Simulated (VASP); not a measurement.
# Co (P6_3/mmc) in VASP: notebook, part 2 of 2

VASP 6.6.1. Earlier steps stand in the parts before.

**5. Relaxation of shape and atoms at fixed volume, PBEsol, collinear spin, ferromagnetic start (9.77 Å³/atom)**

This run uses another cell than the first one, of 9.77 Å³/atom.

Input file INCAR:

```
ALGO = Fast
EDIFF = 1E-6
EDIFFG = -0.01
ENCUT = 600
GGA = PS
IBRION = 2
ISIF = 4
ISMEAR = 0
ISPIN = 2
KPAR = 4
LASPH = T
LCHARG = F
LMAXMIX = 4
LORBIT = 11
LREAL = F
LWAVE = F
MAGMOM = 1.81 1.83 1.81 1.83
NELM = 150
NSW = 50
PREC = Accurate
SIGMA = 0.1
```

Input file KPOINTS:

```
k-points
0
Gamma
  18 18 6
```

Input file POSCAR:

```
Co
1.0
    2.4056698805      0.0000000000      0.0000000000
   -1.2028349403      2.0833712296      0.0000000000
    0.0000000000      0.0000000000      7.7984907649
Co
4
Direct
    0.0000000000      0.0000000000      0.0000000000
    0.3333333333      0.6666666667      0.2500000000
    0.0000000000      0.0000000000      0.5000000000
    0.6666666667      0.3333333333      0.7500000000
```

Potentials or basis: VASP PAW PBE potentials, release 64 (Co).

Command:

```sh
> cat potpaw_PBE.64/Co/POTCAR > POTCAR
> mpirun -np 4 vasp_std > vasp.out
```

OUTCAR:

```text
EDIFF = 1E-6
   EDIFFG = -0.01
   ENCUT = 600
   GGA = PS
   IBRION = 2
   ISIF = 4
   ISMEAR = 0
   ISPIN = 2
   LASPH = T
   LORBIT = 11
   LREAL = F
   NELM = 150
   NSW = 50
   PREC = Accurate

 ion  position               nearest neighbor table
   1  0.000  0.000  0.000-   2 2.39   4 2.39   2 2.39   4 2.39   4 2.39   2 2.39
   2  0.333  0.667  0.250-   1 2.39   3 2.39   1 2.39   3 2.39   1 2.39   3 2.39
   3  0.000  0.000  0.500-   2 2.39   4 2.39   2 2.39   4 2.39   4 2.39   2 2.39
   4  0.667  0.333  0.750-   1 2.39   3 2.39   1 2.39   3 2.39   1 2.39   3 2.39
[... 1679 lines left out ...]
     2.406615014 -0.000000000  0.000000000     0.415521384  0.239901383  0.000000000
    -1.203307507  2.084189739  0.000000000     0.000000000  0.479802765  0.000000000
     0.000000000  0.000000000  7.792366674     0.000000000  0.000000000  0.128330717

 POSITION                                       TOTAL-FORCE (eV/Angst)
 -----------------------------------------------------------------------------------
      2.40662     -0.00000      0.00000         0.000000     -0.000000     -0.000000
     -0.00000      1.38946      1.94809        -0.000000      0.000000      0.000000
      2.40662     -0.00000      3.89618         0.000000     -0.000000     -0.000000
      1.20331      0.69473      5.84428         0.000000     -0.000000      0.000000
 -----------------------------------------------------------------------------------
    total drift:                                0.000000     -0.000000     -0.000000

  FREE ENERGIE OF THE ION-ELECTRON SYSTEM (eV)
  ---------------------------------------------------
  free  energy   TOTEN  =       -30.8133216021 eV

  energy  without entropy=      -30.7986238338  energy(sigma->0) =      -30.80597272

 reached required accuracy - stopping structural energy minimisation

 total charge

# of ion       s       p       d       tot
------------------------------------------
    1        0.537   0.622   7.340   8.500
    2        0.537   0.626   7.333   8.495
    3        0.537   0.622   7.340   8.500
    4        0.537   0.626   7.333   8.495
--------------------------------------------------
tot          2.149   2.496  29.346  33.991

 magnetization (x)

# of ion       s       p       d       tot
------------------------------------------
    1       -0.015  -0.048   1.599   1.537
    2       -0.015  -0.050   1.622   1.557
    3       -0.015  -0.048   1.599   1.537
    4       -0.015  -0.050   1.622   1.557
--------------------------------------------------
tot         -0.058  -0.195   6.442   6.189
```

OSZICAR:

```text
N       E                     dE             d eps       ncg     rms          rms(c)
DAV:   1     0.253606143796E+03    0.25361E+03   -0.17138E+04 15640   0.209E+03
DAV:   2    -0.205072861427E+02   -0.27411E+03   -0.25966E+03 15420   0.367E+02
DAV:   3    -0.354065706839E+02   -0.14899E+02   -0.13975E+02 15918   0.120E+02
[... 16 lines left out ...]
DAV:   1    -0.308135148536E+02   -0.22378E-03   -0.70952E-03 16140   0.586E-01    0.897E-02
RMM:   2    -0.308133726646E+02    0.14219E-03   -0.97301E-05 15393   0.102E-01    0.525E-02
RMM:   3    -0.308135422966E+02   -0.16963E-03   -0.21520E-04 15392   0.147E-01    0.216E-01
RMM:   4    -0.308133209692E+02    0.22133E-03   -0.14817E-04 15392   0.140E-01    0.124E-02
RMM:   5    -0.308133216021E+02   -0.63292E-06   -0.84417E-06 14770   0.234E-02
   2 F= -.30813322E+02 E0= -.30805973E+02  d E =-.298858E-04  mag=     6.2085
```

Run time: 4.7 min. Hardware: 4 MPI ranks of Oxide Virtual Turin-like, shared host; peak memory 0.34 GiB.

Results:

* Free energy: -30.8133 eV
* Energy gained by relaxing: 0.0 meV/atom
* Ionic steps: 2
* Pressure after relaxing: 16.3 GPa
* Net moment: 6.21 μB per cell
* Site moments: Co +1.54, +1.56 (each value once) μB
* Valence electrons inside the program's atomic spheres: Co 8.50, 8.49 (each value once)

Final structure:
```cif
data_structure
_symmetry_space_group_name_H-M 'P 1'
_symmetry_Int_Tables_number 1
_cell_length_a 2.4066
_cell_length_b 2.4066
_cell_length_c 7.7924
_cell_angle_alpha 90.000
_cell_angle_beta 90.000
_cell_angle_gamma 120.000
_cell_volume 39.09
loop_
_atom_site_label
_atom_site_type_symbol
_atom_site_fract_x
_atom_site_fract_y
_atom_site_fract_z
_atom_site_occupancy
Co1 Co 0.00000 0.00000 0.00000 1
Co2 Co 0.33333 0.66667 0.25000 1
Co3 Co 0.00000 0.00000 0.50000 1
Co4 Co 0.66667 0.33333 0.75000 1
```

Caveat: the PAW data sets were made with another functional, which shifts forces and pressure a little.

**6. Overview**

```tsv
task	cell	k mesh	cutoff (eV)	gap on the mesh (eV)	pressure (GPa)	moment (μB)
single point	a = 2.603, b = 2.603, c = 8.443 Å, angles 90.0, 90.0, 120.0°, 4 atoms	24 × 24 × 8	520	none	-28.2	6.85
single point	a = 2.503, b = 2.503, c = 8.122 Å, angles 90.0, 90.0, 120.0°, 4 atoms	18 × 18 × 6	520	none	-13.1	6.51
relaxation of cell and atoms	relaxed to 30 GPa from a = 2.377, b = 2.377, c = 7.700 Å, angles 90.0, 90.0, 120.0°, 4 atoms	18 × 18 × 6	600	none	30.0	6.12
relaxation of shape and atoms at fixed volume	relaxed from a = 2.406, b = 2.406, c = 7.798 Å, angles 90.0, 90.0, 120.0°, 4 atoms	18 × 18 × 6	600	none	16.3	6.21
```

Alike in all rows: level PBEsol; potentials or basis VASP PAW PBE potentials, release 64 (Co); spin collinear, ferromagnetic start; smearing gaussian 0.1 eV.

Caveats: the PAW data sets were made with another functional, which shifts forces and pressure a little; the cell stands under tension (at least some runs); the cell is relaxed towards a set pressure, so the run minimises the enthalpy, not the energy (at least some runs).

Total energies depend on the potentials used, so only differences within one code and one set of settings carry meaning.
